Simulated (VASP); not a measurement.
Au: single point with HF

The system is Au.

```
Au
1.0
     2.98788    0.00000    0.00000
    -1.49394    2.58758    0.00000
     0.00000    0.00000    5.35752
Au
2
Direct
  0.66667 0.33333 0.25000
  0.33333 0.66667 0.75000
```

This isn't the form of Au at room conditions, which is fcc.

| Item | Value |
| --- | --- |
| Program | VASP 6.6.1 |
| Task | single point |
| Functional | HF |
| Potentials or basis | VASP PAW PBE potentials, release 64 (Au_sv_GW) |
| Cutoff | 400 eV |
| k mesh | 6 × 6 × 3 |
| Occupations | fermi-dirac, width 0.05 eV |
| Spin | no spin polarisation |

| Property | Result |
| --- | --- |
| Pressure | -4.6 GPa |
| Band gap on the k mesh | zero (bands 19 and 20 overlap by 14.02 eV) |

Levels at points of the mesh, in eV from the Fermi level:
| k point | band 16 | band 17 | band 18 | band 19 | band 20 | band 21 | band 22 | band 23 |
| --- | --- | --- | --- | --- | --- | --- | --- | --- |
| (0.00, 0.00, 0.00) | -9.21 | -9.21 | -8.15 | -8.15 | -1.68 | 3.67 | 19.08 | 19.69 |
| (0.50, 0.00, 0.00) | -8.14 | -7.44 | -7.31 | 2.01 | 3.78 | 9.24 | 10.42 | 11.20 |

It took 33 min on 1 thread of Intel(R) Xeon(R) 6975P-C (Granite Rapids) (shared host), peak memory 0.16 GiB.

Caveat: the k points lie up to 0.40 Å⁻¹ apart, too coarse for converged energies and pressures of a metal; the PAW data sets were made with another functional, which shifts forces and pressure a little; spin-orbit coupling is left out, which moves the levels of the heavy elements.
